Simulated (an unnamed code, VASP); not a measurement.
Mg12F: VASP beside the unnamed code

```
CELL_PARAMETERS angstrom
6.42000 0.00000 0.00000
-4.81500 8.33982 0.00000
0.00000 0.00000 5.21304
ATOMIC_POSITIONS crystal
Mg 0.00050 0.99813 0.98992
Mg 0.16021 0.21406 0.49441
Mg 0.98622 0.32763 0.00778
Mg 0.16301 0.55961 0.48831
Mg 0.00516 0.67090 0.98886
Mg 0.17111 0.89172 0.50156
Mg 0.49357 0.99656 0.99852
Mg 0.66334 0.21741 0.51262
Mg 0.50138 0.32804 0.01351
Mg 0.67879 0.56006 0.49089
Mg 0.50665 0.67502 0.00781
Mg 0.66606 0.89229 0.50793
F 0.35227 0.45333 0.73702
```

Alike in both runs: functional PBE; k mesh 3 × 2 × 3; occupations fermi-dirac, width 0.05 eV; no spin polarisation.

The unnamed code relaxed the structure, and its values are those at the end. VASP's run is a single point on that final structure, the one shown.

|  | VASP | unnamed code |
| --- | --- | --- |
| version | VASP 6.6.1 | unnamed code |
| potentials or method | VASP PAW PBE potentials, release 64 (Mg, F) | scalar-relativistic, plane waves, PAW |
| plane-wave cutoff (eV) | 520 | 420 |
| valence electrons in the cell | 31 | 127 |

```csv
,VASP,unnamed code,unnamed code less VASP
rms of the force components (eV/Å),0.027,0.027,-0.0008
```

VASP's potentials hold 31 valence electrons a cell and the unnamed code's 127, so a difference there can come from the potentials and not from the codes.

The k mesh is coarse, so the values compare programs but aren't converged.

How long it took:

|  | VASP | unnamed code |
| --- | --- | --- |
| wall time | not given | 16 s |
| run on | 1 core | 2 threads |
| processor | Intel Xeon Platinum 8559C (Emerald Rapids) | AMD EPYC 9R45 (Zen 5) |
| launch command | `mpirun -np 1 vasp_std > vasp.out` | `dft run input.yaml --threads 2 --pin off --max-ram 5120MiB --backend cpu --events-out ev --progress --plain --runs-dir out` |

Each time is that of a single run on a shared host, so it is rough. The unnamed code's time covers its whole relaxation, of 3 steps. The unnamed code was a development build. These times show the scale of the cost.
